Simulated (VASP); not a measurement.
# Os (P6_3/mmc) in VASP: single point with PBE

Aim: the single point of Os with PBE.

Program: VASP 6.6.1. These are calculated values, not measurements. Logs are shortened: lines on timing, memory, paths and dates and some standing lists are left out, and cuts for length are marked.

## Step 1: The cell of the first run

Symmetry: P6_3/mmc, No. 194, hexagonal system. The conventional cell has a = 2.746 Å, b = 2.746 Å, c = 4.326 Å, α = 90.00°, β = 90.00°, γ = 120.00°. Os (site symmetry -6m2) has 12 Os at 2.68 to 2.75 Å within 3.5 Å.

## Step 2: Single point, PBE

Contents of INCAR:

```
  PREC = Accurate
  ENCUT = 560
  EDIFF = 1E-6
  ISMEAR = 0
  SIGMA = 0.1
  LREAL = False
  LASPH = True
  NELM = 120
  ALGO = Normal
  ISIF = 2
  LWAVE = False
  LCHARG = True
  GGA = PE
  LELF = True
  LVHAR = True
  NBANDS = 23
  ISYM = 0
  GGA_COMPAT = False
```

Contents of KPOINTS:

```
regular mesh
0
Gamma
  2 3 5
```

Contents of POSCAR:

```
Os
1.0
    2.7461342319      0.0000000000      0.0000000000
   -1.3730671160      2.3782220070      0.0000000000
    0.0000000000      0.0000000000      4.3263142200
Os
2
Direct
    0.3333333333      0.6666666667      0.2500000000
    0.6666666667      0.3333333333      0.7500000000
```

Potentials or basis: VASP PAW PBE potentials, release 64 (Os_sv_GW).

Started as:

```sh
$ cat potpaw_PBE.64/Os_sv_GW/POTCAR > POTCAR
$ mpirun -np 1 vasp_std > vasp.out
```

OUTCAR:

```text
PREC = Accurate
   ENCUT = 560
   EDIFF = 1E-6
   ISMEAR = 0
   LREAL = False
   LASPH = True
   NELM = 120
   ISIF = 2
   GGA = PE
   ISYM = 0

 ion  position               nearest neighbor table
   1  0.333  0.667  0.250-   2 2.68   2 2.68   2 2.68   2 2.68   2 2.68   2 2.68
   2  0.667  0.333  0.750-   1 2.68   1 2.68   1 2.68   1 2.68   1 2.68   1 2.68

IMPORTANT INFORMATION: All symmetrisations will be switched off!
NOSYMM: (Re-)initialisation of all symmetry stuff for point group C_1.

----------------------------------------------------------------------------------------

                                     Primitive cell

  volume of cell :      28.2548

  direct lattice vectors                    reciprocal lattice vectors
     2.746134232  0.000000000  0.000000000     0.364148259  0.210241095  0.000000000
    -1.373067116  2.378222007  0.000000000     0.000000000  0.420482191  0.000000000
     0.000000000  0.000000000  4.326314220     0.000000000  0.000000000  0.231143636

  length of vectors
     2.746134232  2.746134232  4.326314220     0.420482191  0.420482191  0.231143636

  position of ions in fractional coordinates (direct lattice)
     0.333333333  0.666666667  0.250000000
     0.666666667  0.333333333  0.750000000

  ion indices of the primitive-cell ions
   primitive index   ion index
                 1           1
                 2           2

----------------------------------------------------------------------------------------

 KPOINTS: regular mesh

Automatic generation of k-mesh.
 Grid dimensions read from file:
 generate k-points for:    2    3    5

 Generating k-lattice:

  Cartesian coordinates                     Fractional coordinates (reciprocal lattice)
     0.182074130  0.105120548  0.000000000     0.500000000  0.000000000  0.000000000
     0.000000000  0.140160730  0.000000000     0.000000000  0.333333333  0.000000000
     0.000000000  0.000000000  0.046228727     0.000000000  0.000000000  0.200000000

  Length of vectors
     0.210241095  0.140160730  0.046228727

  Shift w.r.t. Gamma in fractional coordinates (k-lattice)
     0.000000000  0.000000000  0.000000000

 -----------------------------------------------------------------------------
|                                                                             |
|           W    W    AA    RRRRR   N    N  II  N    N   GGGG   !!!           |
|           W    W   A  A   R    R  NN   N  II  NN   N  G    G  !!!           |
|           W    W  A    A  R    R  N N  N  II  N N  N  G       !!!           |
|           W WW W  AAAAAA  RRRRR   N  N N  II  N  N N  G  GGG   !            |
|           WW  WW  A    A  R   R   N   NN  II  N   NN  G    G                |
|           W    W  A    A  R    R  N    N  II  N    N   GGGG   !!!           |
|                                                                             |
|     Your reciprocal lattice and k-lattice belong to different lattice       |
|     classes:                                                                |
|                                                                             |
|        The reciprocal lattice is hexagonal,                                 |
|        whereas your k-lattice is simple monoclinic.                         |
|                                                                             |
|     Results are often still useful ...                                      |
|                                                                             |
 -----------------------------------------------------------------------------

 WARNING: IBZKPT: internal override: KBLOWUP is changed to .FALSE.
      ... skipping the blow-up phase ...

 Subroutine IBZKPT returns following result:
 ===========================================

 Found     16 irreducible k-points:

 Following reciprocal coordinates:
            Coordinates               Weight
  0.000000  0.000000  0.000000      1.000000
  0.500000  0.000000  0.000000      1.000000
  0.000000  0.333333  0.000000      2.000000
  0.500000  0.333333  0.000000      2.000000
  0.000000  0.000000  0.200000      2.000000
  0.500000  0.000000  0.200000      2.000000
[... 8 lines left out ...]
  0.000000 -0.333333  0.400000      2.000000
  0.500000 -0.333333  0.400000      2.000000
   k-points           NKPTS =     16   k-points in BZ     NKDIM =     16   number of bands    NBANDS=     23
   number of dos      NEDOS =    301   number of ions     NIONS =      2
   total plane-waves  NPLWV =  20736
   dimension x,y,z NGX =    24 NGY =   24 NGZ =   36
   dimension x,y,z NGXF=    48 NGYF=   48 NGZF=   72
   ions per type =               2
   NGX,Y,Z   is equivalent  to a cutoff of  14.53, 14.53, 13.83 a.u.
   NGXF,Y,Z  is equivalent  to a cutoff of  29.06, 29.06, 27.67 a.u.
 SYSTEM =  unknown system
   PREC   = accura    normal or accurate (medium, high low for compatibility)
   ISTART =      0    job   : 0-new  1-cont  2-samecut
   ICHARG =      2    charge: 1-file 2-atom 10-const
   ISPIN  =      1    spin polarized calculation?
   LNONCOLLINEAR =      F non collinear calculations
   LSORBIT =      F    spin-orbit coupling
   LASPH  =      T    aspherical Exc in radial PAW
   ENCUT  =  560.0 eV  41.16 Ry    6.42 a.u.   5.30  5.30  8.35*2*pi/ulx,y,z
   NELM   =    120;   NELMIN=  2; NELMDL= -5     # of ELM steps
   EDIFF  = 0.1E-05   stopping-criterion for ELM
   LREAL  =      F    real-space projection
   EDIFFG = 0.1E-04   stopping-criterion for IOM
   NSW    =      0    number of steps for IOM
   IBRION =     -1    ionic relax: 0-MD 1-quasi-New 2-CG
   NFREE  =      0    steps in history (QN), initial steepest desc. (CG)
   ISIF   =      2    stress and relaxation
   ISYM   =      0    0-nonsym 1-usesym 2-fastsym
   POTIM  = 0.5000    time-step for ionic-motion
   TEBEG  =    0.0;   TEEND  =   0.0 temperature during run
   PSTRESS=    0.0 pullay stress
   NELECT =      32.0000    total number of electrons
   NUPDOWN=      -1.0000    fix difference up-down
   EMIN   =  10.00;   EMAX   =-10.00  energy-range for DOS
   EFERMI =   0.00;   METHOD = LEGACY
   ISMEAR =     0;   SIGMA  =   0.10  broadening in eV -4-tet -1-fermi 0-gaus
   EFERMI_NEDOS =   21; number of points for ismear=-14 and -15
   IALGO  =     38    algorithm
   IMIX   =      4    mixing-type and parameters
     AMIX     =   0.40;   BMIX     =  1.00
     AMIX_MAG =   1.60;   BMIX_MAG =  1.00
  volume/ion in A,a.u.               =      14.13        95.34
  Fermi-wavevector in a.u.,A,eV,Ry     =   1.706452  3.224727 39.619873  2.911979
  Thomas-Fermi vector in A             =   2.785486
   LORBIT       =      0    0 simple, 1 ext, 2 COOP (PROOUT), +10 PAW based schemes
   GGA     = PE    functional components
   LHFCALC =     F    Hartree Fock is set to
   AEXX    =    0.0000 exact exchange contribution
   IVDW    =     0    specifies the selected vdW correction
   LEPSILON=     F    determine dielectric tensor
   LRPA    =     F    only Hartree local field effects (RPA)
 non-spin polarized calculation
 Gauss-broadening in eV      SIGMA  =   0.10
  energy-cutoff  :      560.00
  volume of cell :       28.25
 maximum number of plane-waves:       860
 NGX is ok and might be reduce to    24

 number of electron      32.0000000 magnetization

 Free energy of the ion-electron system (eV)
  ---------------------------------------------------
  ext. energy  EPLUGINS =         0.00000000
  ---------------------------------------------------
  free energy    TOTEN  =       -23.62614862 eV

  energy without entropy =      -23.61699854  energy(sigma->0) =      -23.62157358

 E-fermi :  14.1146     XC(G=0): -14.5461

 val. band max:       14.0176963506   @ k =   0.0000   0.0000   0.4000
 cond. band min:      14.1541072061   @ k =   0.0000  -0.3333   0.2000
 fundamental gap:      0.1364108555
 Fermi energy:        14.1145611182

 k-point     1 :       0.0000    0.0000    0.0000
  band No.  band energies     occupation
      1     -73.0737      2.00000
      2     -72.9626      2.00000
      3     -32.9250      2.00000
      4     -32.2597      2.00000
      5     -32.0866      2.00000
      6     -32.0502      2.00000
[... 15 lines left out ...]
     22      26.8585      0.00000
     23      29.4247      0.00000

 k-point     2 :       0.5000    0.0000    0.0000
  band No.  band energies     occupation
      1     -72.9813      2.00000
      2     -72.9457      2.00000
      3     -32.9398      2.00000
      4     -32.7633      2.00000
      5     -32.4524      2.00000
      6     -32.3058      2.00000
[... 15 lines left out ...]
     22      24.9906      0.00000
     23      25.4242      0.00000

 k-point     3 :       0.0000    0.3333    0.0000
  band No.  band energies     occupation
      1     -73.0095      2.00000
      2     -72.9453      2.00000
      3     -32.6188      2.00000
      4     -32.5880      2.00000
      5     -32.4328      2.00000
      6     -32.4112      2.00000
[... 15 lines left out ...]
     22      24.5300      0.00000
     23      27.6748      0.00000

 k-point     4 :       0.5000    0.3333    0.0000
  band No.  band energies     occupation
      1     -72.9816      2.00000
      2     -72.9450      2.00000
      3     -32.8499      2.00000
      4     -32.7295      2.00000
      5     -32.4551      2.00000
      6     -32.3401      2.00000
[... 15 lines left out ...]
     22      23.4297      0.00000
     23      26.0509      0.00000

 k-point     5 :       0.0000    0.0000    0.2000
  band No.  band energies     occupation
      1     -73.0629      2.00000
      2     -72.9729      2.00000
      3     -32.8217      2.00000
      4     -32.2430      2.00000
      5     -32.1030      2.00000
      6     -32.0335      2.00000
[... 15 lines left out ...]
     22      26.2025      0.00000
     23      29.1827      0.00000

 k-point     6 :       0.5000    0.0000    0.2000
  band No.  band energies     occupation
      1     -72.9780      2.00000
      2     -72.9487      2.00000
      3     -32.9813      2.00000
      4     -32.8272      2.00000
      5     -32.3566      2.00000
      6     -32.2854      2.00000
[... 15 lines left out ...]
     22      23.7165      0.00000
     23      26.2968      0.00000

 k-point     7 :       0.0000    0.3333    0.2000
  band No.  band energies     occupation
      1     -73.0033      2.00000
      2     -72.9514      2.00000
      3     -32.7224      2.00000
      4     -32.5063      2.00000
      5     -32.4067      2.00000
      6     -32.3861      2.00000
[... 15 lines left out ...]
     22      26.5845      0.00000
     23      28.4957      0.00000

 k-point     8 :       0.5000    0.3333    0.2000
  band No.  band energies     occupation
      1     -72.9780      2.00000
      2     -72.9485      2.00000
      3     -32.8864      2.00000
      4     -32.7912      2.00000
      5     -32.3941      2.00000
      6     -32.3212      2.00000
[... 15 lines left out ...]
     22      24.0708      0.00000
     23      26.4392      0.00000

 k-point     9 :       0.0000   -0.3333    0.2000
  band No.  band energies     occupation
      1     -73.0033      2.00000
      2     -72.9514      2.00000
      3     -32.7224      2.00000
      4     -32.5063      2.00000
      5     -32.4067      2.00000
      6     -32.3861      2.00000
[... 15 lines left out ...]
     22      26.5845      0.00000
     23      28.4957      0.00000

 k-point    10 :       0.5000   -0.3333    0.2000
  band No.  band energies     occupation
      1     -72.9780      2.00000
      2     -72.9485      2.00000
      3     -32.8864      2.00000
      4     -32.7912      2.00000
      5     -32.3941      2.00000
      6     -32.3212      2.00000
[... 15 lines left out ...]
     22      24.0708      0.00000
     23      26.4392      0.00000

 k-point    11 :       0.0000    0.0000    0.4000
  band No.  band energies     occupation
      1     -73.0356      2.00000
      2     -73.0009      2.00000
      3     -32.5477      2.00000
      4     -32.2000      2.00000
      5     -32.1976      2.00000
      6     -32.1470      2.00000
[... 15 lines left out ...]
     22      27.2179      0.00000
     23      28.7953      0.00000

 k-point    12 :       0.5000    0.0000    0.4000
  band No.  band energies     occupation
      1     -72.9689      2.00000
      2     -72.9577      2.00000
      3     -33.0060      2.00000
      4     -32.9436      2.00000
      5     -32.2254      2.00000
      6     -32.2037      2.00000
[... 15 lines left out ...]
     22      22.7649      0.00000
     23      28.9021      0.00000

 k-point    13 :       0.0000    0.3333    0.4000
  band No.  band energies     occupation
      1     -72.9874      2.00000
      2     -72.9676      2.00000
      3     -32.7310      2.00000
      4     -32.6375      2.00000
      5     -32.3416      2.00000
      6     -32.2614      2.00000
[... 15 lines left out ...]
     22      27.0782      0.00000
     23      28.9614      0.00000

 k-point    14 :       0.5000    0.3333    0.4000
  band No.  band energies     occupation
      1     -72.9688      2.00000
      2     -72.9575      2.00000
      3     -32.9204      2.00000
      4     -32.8799      2.00000
      5     -32.3541      2.00000
      6     -32.2940      2.00000
[... 15 lines left out ...]
     22      24.5318      0.00000
     23      27.2340      0.00000

 k-point    15 :       0.0000   -0.3333    0.4000
  band No.  band energies     occupation
      1     -72.9874      2.00000
      2     -72.9676      2.00000
      3     -32.7310      2.00000
      4     -32.6375      2.00000
      5     -32.3416      2.00000
      6     -32.2614      2.00000
[... 15 lines left out ...]
     22      27.0782      0.00000
     23      28.9614      0.00000

 k-point    16 :       0.5000   -0.3333    0.4000
  band No.  band energies     occupation
      1     -72.9688      2.00000
      2     -72.9575      2.00000
      3     -32.9204      2.00000
      4     -32.8799      2.00000
      5     -32.3541      2.00000
      6     -32.2940      2.00000
[... 15 lines left out ...]
     22      24.5318      0.00000
     23      27.2340      0.00000

------------------------ aborting loop because EDIFF is reached ----------------------------------------

  FORCE on cell =-STRESS in cart. coord.  units (eV):
  Direction    XX          YY          ZZ          XY          YZ          ZX
  --------------------------------------------------------------------------------------
  -------------------------------------------------------------------------------------
  Total        0.5883446      4.9588776      0.6197722     -1.8680913     -0.0000024      0.0000025
  in kB       33.3618514    281.1912183     35.1439393   -105.9293862     -0.0001368      0.0001438
  external PRESSURE =     116.5656697 kB  Pullay stress =       0.0000000 kB

 VOLUME and BASIS-vectors are now :
 -----------------------------------------------------------------------------
  energy-cutoff  :      560.00
  volume of cell :       28.25
      direct lattice vectors                 reciprocal lattice vectors
     2.746134232  0.000000000  0.000000000     0.364148259  0.210241095  0.000000000
    -1.373067116  2.378222007  0.000000000     0.000000000  0.420482191  0.000000000
     0.000000000  0.000000000  4.326314220     0.000000000  0.000000000  0.231143636

 POSITION                                       TOTAL-FORCE (eV/Angst)
 -----------------------------------------------------------------------------------
     -0.00000      1.58548      1.08158         0.378905      1.118156     -0.000004
      1.37307      0.79274      3.24474        -0.378905     -1.118156      0.000004
 -----------------------------------------------------------------------------------
    total drift:                                0.000028      0.000020      0.000001

  FREE ENERGIE OF THE ION-ELECTRON SYSTEM (eV)
  ---------------------------------------------------
  free  energy   TOTEN  =       -23.6261486229 eV

  energy  without entropy=      -23.6169985447  energy(sigma->0) =      -23.62157358
```

Wall time 15 s (1 thread of AMD EPYC 7R13 (Zen 3), shared host); peak memory 0.13 GiB.

Results:

* Free energy: -23.6261 eV
* Pressure: 11.7 GPa
* Largest force: 1.181 eV/Å
* Band gap on the k mesh: zero (bands 16 and 17 overlap by 3.35 eV)

Forces on the atoms (eV/Å):
```
Os   0.379  1.118  0.000
Os  -0.379 -1.118  0.000
```

Stress tensor (GPa, compression positive):
```
  3.34 -10.59   0.00
-10.59  28.12   0.00
  0.00   0.00   3.51
```

Levels at points of the mesh, in eV from the Fermi level:
```tsv
k point	band 14	band 15	band 16	band 17	band 18	band 19
(0.00, 0.00, 0.00)	-2.77	-2.71	-2.08	-1.93	-0.40	1.15
(0.50, 0.00, 0.00)	-2.99	-2.27	1.42	1.98	2.30	3.79
```

Caveat: the k points lie up to 1.16 Å⁻¹ apart, too coarse for converged energies and pressures of a metal; spin-orbit coupling is left out, which moves the levels of the heavy elements; forces of over 1 eV/Å act on the atoms, so gaps and moduli don't describe the material at rest.

The gap in the log of VASP goes by the Fermi energy; the results here count the filled bands.